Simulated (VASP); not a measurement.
# TiAl2 (Cmmm) in VASP: single point with r2SCAN

Aim: the single point of TiAl2 with r2SCAN.

Program: VASP 6.6.1. These are calculated values, not measurements. Logs are shortened: lines on timing, memory, paths and dates and some standing lists are left out, and cuts for length are marked.

## Step 1: The cell of the first run

It takes space group Cmmm (No. 65, orthorhombic). Conventional cell: a = 3.834 Å, b = 11.830 Å, c = 3.908 Å, α = 90.00°, β = 90.00°, γ = 90.00°. Within 3.5 Å of Ti (site symmetry m2m) lie 10 Al at 2.67 to 2.82 Å and 2 Ti at 2.92 Å. Within 3.5 Å of Al (site symmetry mmm) lie 4 Ti at 2.67 Å and 8 Al at 2.74 to 2.82 Å. Al (site symmetry m2m) has 6 Al at 2.66 to 2.82 Å and 6 Ti at 2.74 to 2.82 Å within 3.5 Å. Al (site symmetry mmm) has 4 Ti at 2.69 Å and 8 Al at 2.74 to 2.79 Å within 3.6 Å.

## Step 2: Single point, r2SCAN (14.77 Å³/atom)

File POSCAR:

```
TiAl2
1.0
    1.9171502648     -5.9148723411      0.0000000000
    1.9171502648      5.9148723411      0.0000000000
    0.0000000000      0.0000000000      3.9077866687
Ti Al
2 4
Direct
    0.6567907071      0.3432092929      0.0000000000
    0.3432092929      0.6567907071      0.0000000000
    0.0000000000      0.0000000000      0.0000000000
    0.8281396368      0.1718603632      0.5000000000
    0.1718603632      0.8281396368      0.5000000000
    0.5000000000      0.5000000000      0.5000000000
```

File INCAR.step1:

```
  PREC = Accurate
  ENCUT = 520
  ISMEAR = 0
  SIGMA = 0.1
  LREAL = False
  LASPH = True
  NELM = 100
  NBANDS = 27
  GGA = PE
  ALGO = Normal
  EDIFF = 1E-4
  LWAVE = True
  LCHARG = False
```

File INCAR.step2:

```
  PREC = Accurate
  ENCUT = 520
  EDIFF = 1E-6
  ISMEAR = 0
  SIGMA = 0.1
  LREAL = False
  LASPH = True
  NELM = 100
  ALGO = Normal
  ISIF = 2
  LWAVE = False
  LCHARG = False
  METAGGA = R2SCAN
  LMIXTAU = True
  NBANDS = 27
  ISTART = 1
```

File KPOINTS:

```
Automatic mesh
0
Gamma
  10 10 10
```

Potentials or basis: VASP PAW PBE potentials, release 64 (Ti_sv, Al).

Command:

```
$ cat potpaw_PBE.64/Ti_sv/POTCAR potpaw_PBE.64/Al/POTCAR > POTCAR
$ cp INCAR.step1 INCAR
$ mpirun -np 1 vasp_std > vasp.out
$ cp INCAR.step2 INCAR
$ mpirun -np 1 vasp_std > vasp.out
```

OUTCAR:

```text
PREC = Accurate
   ENCUT = 520
   EDIFF = 1E-6
   ISMEAR = 0
   LREAL = False
   LASPH = True
   NELM = 100
   ISIF = 2
   METAGGA = R2SCAN
   ISTART = 1

 ion  position               nearest neighbor table
   1  0.657  0.343  0.000-   3 2.67   3 2.67   6 2.69   6 2.69   5 2.74   5 2.74   5 2.74   5 2.74
                             4 2.82   4 2.82
   2  0.343  0.657  0.000-   3 2.67   3 2.67   6 2.69   6 2.69   4 2.74   4 2.74   4 2.74   4 2.74
                             5 2.82   5 2.82
   3  0.000  0.000  0.000-   1 2.67   2 2.67   1 2.67   2 2.67   6 2.74   6 2.74   6 2.74   6 2.74
                             4 2.82   4 2.82   5 2.82   5 2.82
   4  0.828  0.172  0.500-   5 2.66   5 2.66   2 2.74   2 2.74   2 2.74   2 2.74   6 2.79   6 2.79
                             1 2.82   1 2.82   3 2.82   3 2.82
   5  0.172  0.828  0.500-   4 2.66   4 2.66   1 2.74   1 2.74   1 2.74   1 2.74   6 2.79   6 2.79
                             2 2.82   2 2.82   3 2.82   3 2.82
   6  0.500  0.500  0.500-   1 2.69   2 2.69   1 2.69   2 2.69   3 2.74   3 2.74   3 2.74   3 2.74
                             5 2.79   4 2.79   5 2.79   4 2.79

  LATTYP: Found a base centered orthorhombic cell.
 ALAT       =     3.8343005296
 B/A-ratio  =     3.0852419081
 C/A-ratio  =     1.0191654615

  Lattice vectors:

 A1 = (   1.9171502648,  -5.9148723411,   0.0000000000)
 A2 = (   1.9171502648,   5.9148723411,   0.0000000000)
 A3 = (   0.0000000000,   0.0000000000,   3.9077866687)

Analysis of symmetry for initial positions (statically):
=====================================================================
 Subroutine PRICEL returns:
 Original cell was already a primitive cell.

 Routine SETGRP: Setting up the symmetry group for a
 base centered orthorhombic supercell.

 Subroutine GETGRP returns: Found  8 space group operations
 (whereof  8 operations were pure point group operations)
 out of a pool of  8 trial point group operations.

The static configuration has the point symmetry D_2h.

Analysis of symmetry for dynamics (positions and initial velocities):
=====================================================================
 Subroutine PRICEL returns:
 Original cell was already a primitive cell.

 Routine SETGRP: Setting up the symmetry group for a
 base centered orthorhombic supercell.

 Subroutine GETGRP returns: Found  8 space group operations
 (whereof  8 operations were pure point group operations)
 out of a pool of  8 trial point group operations.

The dynamic configuration has the point symmetry D_2h.

 Subroutine INISYM returns: Found  8 space group operations
 (whereof  8 operations are pure point group operations),
 and found     1 'primitive' translations

----------------------------------------------------------------------------------------

                                     Primitive cell

  volume of cell :      88.6262

  direct lattice vectors                    reciprocal lattice vectors
     1.917150265 -5.914872341  0.000000000     0.260803761 -0.084532678  0.000000000
     1.917150265  5.914872341  0.000000000     0.260803761  0.084532678  0.000000000
     0.000000000  0.000000000  3.907786669     0.000000000  0.000000000  0.255899332

  length of vectors
     6.217811508  6.217811508  3.907786669     0.274161222  0.274161222  0.255899332

  position of ions in fractional coordinates (direct lattice)
     0.656790707  0.343209293  0.000000000
     0.343209293  0.656790707  0.000000000
     0.000000000  0.000000000  0.000000000
     0.828139637  0.171860363  0.500000000
     0.171860363  0.828139637  0.500000000
     0.500000000  0.500000000  0.500000000

  ion indices of the primitive-cell ions
   primitive index   ion index
                 1           1
                 2           2
                 3           3
                 4           4
                 5           5
                 6           6

----------------------------------------------------------------------------------------

 KPOINTS: Automatic mesh

Automatic generation of k-mesh.
 Grid dimensions read from file:
 generate k-points for:   10   10   10

 Generating k-lattice:

  Cartesian coordinates                     Fractional coordinates (reciprocal lattice)
     0.026080376 -0.008453268  0.000000000     0.100000000  0.000000000  0.000000000
     0.026080376  0.008453268  0.000000000     0.000000000  0.100000000  0.000000000
     0.000000000  0.000000000  0.025589933     0.000000000  0.000000000  0.100000000

  Length of vectors
     0.027416122  0.027416122  0.025589933

  Shift w.r.t. Gamma in fractional coordinates (k-lattice)
     0.000000000  0.000000000  0.000000000

 Subroutine IBZKPT returns following result:
 ===========================================

 Found    186 irreducible k-points:

 Following reciprocal coordinates:
            Coordinates               Weight
  0.000000  0.000000  0.000000      1.000000
  0.100000  0.000000  0.000000      4.000000
  0.200000  0.000000  0.000000      4.000000
  0.300000  0.000000  0.000000      4.000000
  0.400000  0.000000  0.000000      4.000000
  0.500000 -0.000000  0.000000      2.000000
[... 16 lines left out ...]
  0.300000  0.300000  0.000000      2.000000
  0.400000  0.300000  0.000000      4.000000
 [... further k-points ...]
   k-points           NKPTS =    186   k-points in BZ     NKDIM =    186   number of bands    NBANDS=     27
   number of dos      NEDOS =    301   number of ions     NIONS =      6
   total plane-waves  NPLWV =  69120
   dimension x,y,z NGX =    48 NGY =   48 NGZ =   30
   dimension x,y,z NGXF=    96 NGYF=   96 NGZF=   60
   ions per type =               2   4
   NGX,Y,Z   is equivalent  to a cutoff of  12.83, 12.83, 12.76 a.u.
   NGXF,Y,Z  is equivalent  to a cutoff of  25.67, 25.67, 25.53 a.u.
 SYSTEM =  unknown system
   PREC   = accura    normal or accurate (medium, high low for compatibility)
   ISTART =      1    job   : 0-new  1-cont  2-samecut
   ICHARG =      0    charge: 1-file 2-atom 10-const
   ISPIN  =      1    spin polarized calculation?
   LNONCOLLINEAR =      F non collinear calculations
   LSORBIT =      F    spin-orbit coupling
   LASPH  =      T    aspherical Exc in radial PAW
   ENCUT  =  520.0 eV  38.22 Ry    6.18 a.u.  11.56 11.56  7.27*2*pi/ulx,y,z
   NELM   =    100;   NELMIN=  2; NELMDL=  0     # of ELM steps
   EDIFF  = 0.1E-05   stopping-criterion for ELM
   LREAL  =      F    real-space projection
   EDIFFG = 0.1E-04   stopping-criterion for IOM
   NSW    =      0    number of steps for IOM
   IBRION =     -1    ionic relax: 0-MD 1-quasi-New 2-CG
   NFREE  =      0    steps in history (QN), initial steepest desc. (CG)
   ISIF   =      2    stress and relaxation
   ISYM   =      2    0-nonsym 1-usesym 2-fastsym
   POTIM  = 0.5000    time-step for ionic-motion
   TEBEG  =    0.0;   TEEND  =   0.0 temperature during run
   PSTRESS=    0.0 pullay stress
   NELECT =      36.0000    total number of electrons
   NUPDOWN=      -1.0000    fix difference up-down
   EMIN   =  10.00;   EMAX   =-10.00  energy-range for DOS
   EFERMI =   0.00;   METHOD = LEGACY
   ISMEAR =     0;   SIGMA  =   0.10  broadening in eV -4-tet -1-fermi 0-gaus
   EFERMI_NEDOS =   21; number of points for ismear=-14 and -15
   IALGO  =     38    algorithm
   IMIX   =      4    mixing-type and parameters
     AMIX     =   0.40;   BMIX     =  1.00
     AMIX_MAG =   1.60;   BMIX_MAG =  1.00
  volume/ion in A,a.u.               =      14.77        99.68
  Fermi-wavevector in a.u.,A,eV,Ry     =   1.212425  2.291151 20.000215  1.469974
  Thomas-Fermi vector in A             =   2.347909
   LORBIT       =      0    0 simple, 1 ext, 2 COOP (PROOUT), +10 PAW based schemes
   METAGGA = R2SCAN    functional components
   LHFCALC =     F    Hartree Fock is set to
   AEXX    =    0.0000 exact exchange contribution
   IVDW    =     0    specifies the selected vdW correction
   LEPSILON=     F    determine dielectric tensor
   LRPA    =     F    only Hartree local field effects (RPA)
 non-spin polarized calculation
 Gauss-broadening in eV      SIGMA  =   0.10
  energy-cutoff  :      520.00
  volume of cell :       88.63
 maximum number of plane-waves:      2407
 NGX is ok and might be reduce to    48

 number of electron      35.9999998 magnetization

 Free energy of the ion-electron system (eV)
  ---------------------------------------------------
  ext. energy  EPLUGINS =         0.00000000
  ---------------------------------------------------
  free energy    TOTEN  =       -55.55735878 eV

  energy without entropy =      -55.54578162  energy(sigma->0) =      -55.55157020

 E-fermi :   9.3165     XC(G=0): -11.9543

 val. band max:        9.3115776007   @ k =  -0.4000   0.4000   0.5000
 cond. band min:       9.3236907786   @ k =  -0.2000   0.1000   0.4000
 fundamental gap:      0.0121131779
 Fermi energy:         9.3164809504

 k-point     1 :       0.0000    0.0000    0.0000
  band No.  band energies     occupation
      1     -49.5663      2.00000
      2     -49.5237      2.00000
      3     -24.9165      2.00000
      4     -24.8774      2.00000
      5     -24.8706      2.00000
      6     -24.8422      2.00000
[... 19 lines left out ...]
     26      13.6607      0.00000
     27      13.7556      0.00000

 k-point     2 :       0.1000    0.0000    0.0000
  band No.  band energies     occupation
      1     -49.5651      2.00000
      2     -49.5247      2.00000
      3     -24.9152      2.00000
      4     -24.8779      2.00000
      5     -24.8715      2.00000
      6     -24.8474      2.00000
[... 19 lines left out ...]
     26      13.8096      0.00000
     27      14.1180      0.00000

 k-point     3 :       0.2000    0.0000    0.0000
  band No.  band energies     occupation
      1     -49.5617      2.00000
      2     -49.5274      2.00000
      3     -24.9114      2.00000
      4     -24.8801      2.00000
      5     -24.8742      2.00000
      6     -24.8600      2.00000
[... 594 lines left out ...]
      1     -49.5496      2.00000
      2     -49.5380      2.00000
      3     -24.8974      2.00000
      4     -24.8919      2.00000
      5     -24.8856      2.00000
      6     -24.8804      2.00000
[... 19 lines left out ...]
     26      12.9043      0.00000
     27      13.9003      0.00000

 k-point    24 :       0.4000    0.3000    0.0000
  band No.  band energies     occupation
      1     -49.5557      2.00000
      2     -49.5325      2.00000
      3     -24.9042      2.00000
      4     -24.8805      2.00000
      5     -24.8800      2.00000
      6     -24.8718      2.00000
[... 19 lines left out ...]
     26      12.9887      0.00000
     27      13.0053      0.00000

 [... further k-points ...]

------------------------ aborting loop because EDIFF is reached ----------------------------------------

  FORCE on cell =-STRESS in cart. coord.  units (eV):
  Direction    XX          YY          ZZ          XY          YZ          ZX
  --------------------------------------------------------------------------------------
  -------------------------------------------------------------------------------------
  Total        4.5198699      4.5236788      4.5311946      0.0000000      0.0000000      0.0000000
  in kB       81.7097994     81.7786569     81.9145270      0.0000000      0.0000000      0.0000000
  external PRESSURE =      81.8009944 kB  Pullay stress =       0.0000000 kB

 VOLUME and BASIS-vectors are now :
 -----------------------------------------------------------------------------
  energy-cutoff  :      520.00
  volume of cell :       88.63
      direct lattice vectors                 reciprocal lattice vectors
     1.917150265 -5.914872341  0.000000000     0.260803761 -0.084532678  0.000000000
     1.917150265  5.914872341  0.000000000     0.260803761  0.084532678  0.000000000
     0.000000000  0.000000000  3.907786669     0.000000000  0.000000000  0.255899332

 POSITION                                       TOTAL-FORCE (eV/Angst)
 -----------------------------------------------------------------------------------
      1.91715     -1.85479      0.00000         0.000000     -0.000882     -0.000000
      1.91715      1.85479      0.00000         0.000000      0.000882     -0.000000
      0.00000      0.00000      0.00000         0.000000      0.000000     -0.000000
      1.91715     -3.88181      1.95389         0.000000     -0.006651     -0.000000
      1.91715      3.88181      1.95389         0.000000      0.006651      0.000000
      1.91715      0.00000      1.95389        -0.000000     -0.000000     -0.000000
 -----------------------------------------------------------------------------------
    total drift:                               -0.000000      0.000000      0.000000

  FREE ENERGIE OF THE ION-ELECTRON SYSTEM (eV)
  ---------------------------------------------------
  free  energy   TOTEN  =       -55.5573587803 eV

  energy  without entropy=      -55.5457816161  energy(sigma->0) =      -55.55157020
```

Run time: 18 min. Hardware: 1 thread of Intel Xeon 6975P-C (Granite Rapids), shared host; peak memory 0.52 GiB.

Results:

```yaml
Free_energy: -55.5574 eV
Pressure: 8.2 GPa
Largest_force: 0.007 eV/Å
Band_gap_on_the_k_mesh: zero (bands 18 and 19 overlap by 1.92 eV)
```

Forces in eV/Å, atoms in the order of the input:
```
Ti   0.000 -0.001  0.000
Ti   0.000  0.001  0.000
Al   0.000  0.000  0.000
Al   0.000 -0.007  0.000
Al   0.000  0.007  0.000
Al   0.000  0.000  0.000
```

Caveat: the cell stands under pressure; the PAW data sets were made with another functional, which shifts forces and pressure a little.
